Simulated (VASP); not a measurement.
# CoPdO2 (R-3m) in VASP: further runs, part 3 of 3

VASP 6.6.1.

**4. Single point, PBE+U (biaxial strain in the a-b plane: +2.0 %)**

Contents of INCAR:

```
  PREC = Accurate
  ENCUT = 520
  EDIFF = 1E-7
  ISMEAR = 0
  SIGMA = 0.1
  LREAL = False
  LASPH = True
  NELM = 150
  ALGO = Normal
  ISIF = 2
  LWAVE = False
  LCHARG = False
  LMAXMIX = 4
  LDAU = True
  LDAUTYPE = 2
  LDAUL = 2 -1 -1
  LDAUU = 3.32 0 0
  LDAUJ = 0 0 0
  LDAUPRINT = 1
  GGA = PE
  NBANDS = 58
```

Contents of KPOINTS:

```
regular mesh
0
Gamma
  12 12 2
```

Contents of POSCAR:

```
CoPdO2
1.0
    2.9234939785      0.0000000000      0.0000000000
   -1.4617469892      2.5318200532      0.0000000000
    0.0000000000      0.0000000000     17.6192613449
Co Pd O
3 3 6
Direct
    0.6666666667      0.3333333333      0.8333333333
    0.3333333333      0.6666666667      0.1666666667
    0.0000000000      0.0000000000      0.5000000000
    0.0000000000      0.0000000000      0.0000000000
    0.6666666667      0.3333333333      0.3333333333
    0.3333333333      0.6666666667      0.6666666667
    0.3333333333      0.6666666667      0.7789578370
    0.0000000000      0.0000000000      0.8877088297
    0.0000000000      0.0000000000      0.1122911703
    0.6666666667      0.3333333333      0.2210421630
    0.6666666667      0.3333333333      0.4456245037
    0.3333333333      0.6666666667      0.5543754963
```

Potentials or basis: VASP PAW PBE potentials, release 64 (Co, Pd, O).

On the command line:

```bash
cat potpaw_PBE.64/Co/POTCAR potpaw_PBE.64/Pd/POTCAR potpaw_PBE.64/O/POTCAR > POTCAR
mpirun -np 1 vasp_std > vasp.out
```

OUTCAR:

```text
PREC = Accurate
   ENCUT = 520
   EDIFF = 1E-7
   ISMEAR = 0
   LREAL = False
   LASPH = True
   NELM = 150
   ISIF = 2
   GGA = PE

 ion  position               nearest neighbor table
   1  0.667  0.333  0.833-   7 1.94   7 1.94   7 1.94   8 1.94   8 1.94   8 1.94
   2  0.333  0.667  0.167-  10 1.94  10 1.94  10 1.94   9 1.94   9 1.94   9 1.94
   3  0.000  0.000  0.500-  11 1.94  12 1.94  12 1.94  11 1.94  11 1.94  12 1.94
   4  0.000  0.000  0.000-   8 1.98   9 1.98
   5  0.667  0.333  0.333-  10 1.98  11 1.98
   6  0.333  0.667  0.667-   7 1.98  12 1.98
   7  0.333  0.667  0.779-   1 1.94   1 1.94   1 1.94   6 1.98
   8  0.000  0.000  0.888-   1 1.94   1 1.94   1 1.94   4 1.98
   9  0.000  0.000  0.112-   2 1.94   2 1.94   2 1.94   4 1.98
  10  0.667  0.333  0.221-   2 1.94   2 1.94   2 1.94   5 1.98
  11  0.667  0.333  0.446-   3 1.94   3 1.94   3 1.94   5 1.98
  12  0.333  0.667  0.554-   3 1.94   3 1.94   3 1.94   6 1.98

  LATTYP: Found a hexagonal cell.
 ALAT       =     2.9234939785
 C/A-ratio  =     6.0267821567

  Lattice vectors:

 A1 = (   2.9234939785,   0.0000000000,   0.0000000000)
 A2 = (  -1.4617469892,   2.5318200532,   0.0000000000)
 A3 = (   0.0000000000,   0.0000000000,  17.6192613449)

Analysis of symmetry for initial positions (statically):
=====================================================================
 Subroutine PRICEL returns following result:

  LATTYP: Found a trigonal (rhomboedric) cell.
 ALAT       =     6.1108175631
 COS(alpha) =     0.8855605463

  Lattice vectors:

 A1 = (   1.4617469895,  -0.8439400179,  -5.8730871161)
[... 279 lines left out ...]
  o =  0.9627  v = -0.5229 -0.4496 -0.0000 -0.3822 -0.6151  0.0000  0.0000  0.0000  0.0000  0.0000      0.0000  0.0000  0.0000  0.0000  0.0000  0.0000  0.0000  0.0000  0.0000  0.0000
  o =  0.9647  v = -0.0000  0.0000  1.0000 -0.0000  0.0000  0.0000  0.0000  0.0000  0.0000  0.0000      0.0000  0.0000  0.0000  0.0000  0.0000  0.0000  0.0000  0.0000  0.0000  0.0000
  o =  0.9647  v =  0.0000  0.0000  0.0000  0.0000  0.0000 -0.0000  0.0000  1.0000 -0.0000  0.0000      0.0000  0.0000  0.0000  0.0000  0.0000  0.0000  0.0000  0.0000  0.0000  0.0000

 number of electron      92.9999977 magnetization

 Free energy of the ion-electron system (eV)
  ---------------------------------------------------
  ext. energy  EPLUGINS =         0.00000000
  ---------------------------------------------------
  free energy    TOTEN  =       -70.38083731 eV

  energy without entropy =      -70.35804284  energy(sigma->0) =      -70.36944007

 E-fermi :   7.0911     XC(G=0): -12.1333

 val. band max:        7.0790471552   @ k =   0.2500   0.1667   0.5000
 cond. band min:       7.1066910391   @ k =   0.3333   0.0833   0.0000
 fundamental gap:      0.0276438838
 Fermi energy:         7.0911275663

 k-point     1 :       0.0000    0.0000    0.0000
  band No.  band energies     occupation
      1     -13.3640      2.00000
      2     -13.2333      2.00000
      3     -13.2333      2.00000
      4     -11.7832      2.00000
      5     -11.7832      2.00000
      6     -11.5737      2.00000
[... 1453 lines left out ...]
     57      11.3215      0.00000
     58      15.9196      0.00000

 [... further k-points ...]

------------------------ aborting loop because EDIFF is reached ----------------------------------------

  FORCE on cell =-STRESS in cart. coord.  units (eV):
  Direction    XX          YY          ZZ          XY          YZ          ZX
  --------------------------------------------------------------------------------------
  -------------------------------------------------------------------------------------
  Total       -6.6272573     -6.6272573      2.1363932     -0.0000000      0.0000000      0.0000000
  in kB      -81.4182341    -81.4182341     26.2463570     -0.0000000      0.0000000      0.0000000
  external PRESSURE =     -45.5300371 kB  Pullay stress =       0.0000000 kB

 VOLUME and BASIS-vectors are now :
 -----------------------------------------------------------------------------
  energy-cutoff  :      520.00
  volume of cell :      130.41
      direct lattice vectors                 reciprocal lattice vectors
     2.923493978  0.000000000  0.000000000     0.342056460  0.197486389  0.000000000
    -1.461746989  2.531820053  0.000000000     0.000000000  0.394972778  0.000000000
     0.000000000  0.000000000 17.619261345     0.000000000  0.000000000  0.056756068

 POSITION                                       TOTAL-FORCE (eV/Angst)
 -----------------------------------------------------------------------------------
      1.46175      0.84394     14.68272         0.000000     -0.000000      0.000000
     -0.00000      1.68788      2.93654         0.000000     -0.000000      0.000000
      0.00000      0.00000      8.80963         0.000000     -0.000000      0.000000
      0.00000      0.00000      0.00000         0.000000     -0.000000      0.000000
      1.46175      0.84394      5.87309         0.000000     -0.000000      0.000000
     -0.00000      1.68788     11.74617         0.000000     -0.000000      0.000000
     -0.00000      1.68788     13.72466         0.000000      0.000000      0.482220
      0.00000      0.00000     15.64077        -0.000000      0.000000     -0.482220
      0.00000      0.00000      1.97849        -0.000000      0.000000      0.482220
      1.46175      0.84394      3.89460        -0.000000      0.000000     -0.482220
      1.46175      0.84394      7.85157         0.000000     -0.000000      0.482220
     -0.00000      1.68788      9.76769        -0.000000      0.000000     -0.482220
 -----------------------------------------------------------------------------------
    total drift:                                0.000000      0.000000      0.000000

  FREE ENERGIE OF THE ION-ELECTRON SYSTEM (eV)
  ---------------------------------------------------
  free  energy   TOTEN  =       -70.3808373112 eV

  energy  without entropy=      -70.3580428373  energy(sigma->0) =      -70.36944007
```

Run time: 15 min. Hardware: 1 thread of Intel Xeon 8259CL, shared host; peak memory 0.41 GiB.

What came out:

```
Free energy            : -70.3808 eV
Pressure               : -4.6 GPa
Largest force          : 0.482 eV/Å
Band gap on the k mesh : zero (an odd number of electrons rules out a gap without spin polarisation)
```

Forces in eV/Å, atoms in the order of the input:
```
Co   0.000  0.000  0.000
Co   0.000  0.000  0.000
Co   0.000  0.000  0.000
Pd   0.000  0.000  0.000
Pd   0.000  0.000  0.000
Pd   0.000  0.000  0.000
O    0.000  0.000  0.482
O    0.000  0.000 -0.482
O    0.000  0.000  0.482
O    0.000  0.000 -0.482
O    0.000  0.000  0.482
O    0.000  0.000 -0.482
```

Stress tensor (GPa, compression positive):
```
-8.14  0.00  0.00
 0.00 -8.14  0.00
 0.00  0.00  2.62
```

Eigenvalues of the final occupation matrices:
| site | spin | trace | eigenvalues |
| --- | --- | --- | --- |
| site 1 d | 1 | 3.66 | 0.38 0.38 0.96 0.96 0.96 |
| site 1 d | 2 | 3.66 | 0.38 0.38 0.96 0.96 0.96 |
| site 2 d | 1 | 3.66 | 0.38 0.38 0.96 0.96 0.96 |
| site 2 d | 2 | 3.66 | 0.38 0.38 0.96 0.96 0.96 |
| site 3 d | 1 | 3.66 | 0.38 0.38 0.96 0.96 0.96 |
| site 3 d | 2 | 3.66 | 0.38 0.38 0.96 0.96 0.96 |

Caveat: the cell differs from its parent crystal (biaxial strain in the a-b plane: +2.0 %); the stress differs along the axes, from -8 to 3 GPa; an odd number of electrons without spin polarisation forces a metal; a magnetic or distorted state may lie lower; the run has no spin polarisation; U without spin polarisation on a metal has little footing.

**5. Overview**

| cell | gap on the mesh (eV) | pressure (GPa) | largest force (eV/Å) |
| --- | --- | --- | --- |
| a = 2.752, b = 2.752, c = 18.261 Å, angles 90.0, 90.0, 120.0°, 12 atoms, atomic positions A | none | 9.2 | 0.32 |
| a = 2.923, b = 2.923, c = 18.190 Å, angles 90.0, 90.0, 120.0°, 12 atoms, atomic positions B | none | -11.3 | 0.04 |
| a = 2.923, b = 2.923, c = 17.619 Å, angles 90.0, 90.0, 120.0°, 12 atoms, atomic positions C | none | -4.6 | 0.48 |

Alike in all rows: task single point; level PBE+U; potentials or basis VASP PAW PBE potentials, release 64 (Co, Pd, O); no spin polarisation; Co d U = 3.32 eV; k mesh 12 × 12 × 2; cutoff (eV) 520; smearing gaussian 0.1 eV.

Caveats: an odd number of electrons without spin polarisation forces a metal; a magnetic or distorted state may lie lower; the run has no spin polarisation; U without spin polarisation on a metal has little footing; the stress differs along the axes, from -4 to 16 GPa (at least some runs); the cell stands under tension (at least some runs); the stress differs along the axes, from -8 to 3 GPa (at least some runs).

Absolute energies hang on the potentials; compare differences alone.

The gap in the log of VASP goes by the Fermi energy; the results here count the filled bands.